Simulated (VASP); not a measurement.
# DyGaH4: single point with PBE

DyGaH4:

```
CELL_PARAMETERS angstrom
0.00000 3.25643 3.25643
3.25643 0.00000 3.25643
3.25643 3.25643 0.00000
ATOMIC_POSITIONS crystal
Dy 0.00000 0.00000 0.00000
Ga 0.75000 0.75000 0.75000
H 0.87064 0.37645 0.37645
H 0.37645 0.37645 0.37645
H 0.37645 0.37645 0.87064
H 0.37645 0.87064 0.37645
```

The cell was generated, and may not be a known phase.

| Property | Result |
| --- | --- |
| Program | VASP 6.6.1 |
| Task | single point |
| Functional | PBE |
| Potentials or basis | VASP PAW PBE potentials, release 64 (Dy, Ga_d, H) |
| Cutoff | 600 eV |
| k mesh | 4 × 4 × 4 |
| Occupations | gaussian, width 0.1 eV |
| Spin | no spin polarisation |

```
Pressure               : -8.9 GPa
Largest force          : 0.174 eV/Å
Band gap on the k mesh : zero (an odd number of electrons rules out a gap without spin polarisation)
```

Forces in eV/Å, atoms in the order of the input:
```
Dy   0.000  0.000  0.000
Ga   0.000  0.000  0.000
H   -0.101  0.101  0.101
H   -0.101 -0.101 -0.101
H    0.101  0.101 -0.101
H    0.101 -0.101  0.101
```

Levels at points of the mesh, in eV from the Fermi level:
| k point | band 17 | band 18 | band 19 | band 20 | band 21 | band 22 |
| --- | --- | --- | --- | --- | --- | --- |
| (0.00, 0.00, 0.00) | -0.26 | 0.00 | 0.00 | 0.00 | 0.45 | 1.88 |
| (0.50, 0.00, 0.00) | -0.15 | -0.05 | -0.05 | 0.00 | 0.44 | 2.07 |
| (0.50, 0.50, 0.00) | -0.09 | -0.06 | -0.05 | 0.15 | 0.15 | 2.15 |

It took 56 s on 1 thread of Intel Xeon 8481C, with other jobs on the host, peak memory 0.26 GiB.

Caveat: the k points lie up to 0.42 Å⁻¹ apart, too coarse for converged energies and pressures of a metal; spin-orbit coupling is left out, which moves the levels of the heavy elements; an odd number of electrons without spin polarisation forces a metal; a magnetic or distorted state may lie lower; semilocal functionals describe open f shells poorly, which spoils levels, moments and volumes. Spin polarisation is off, so any magnetic state and its effect on volume and gap are missing.
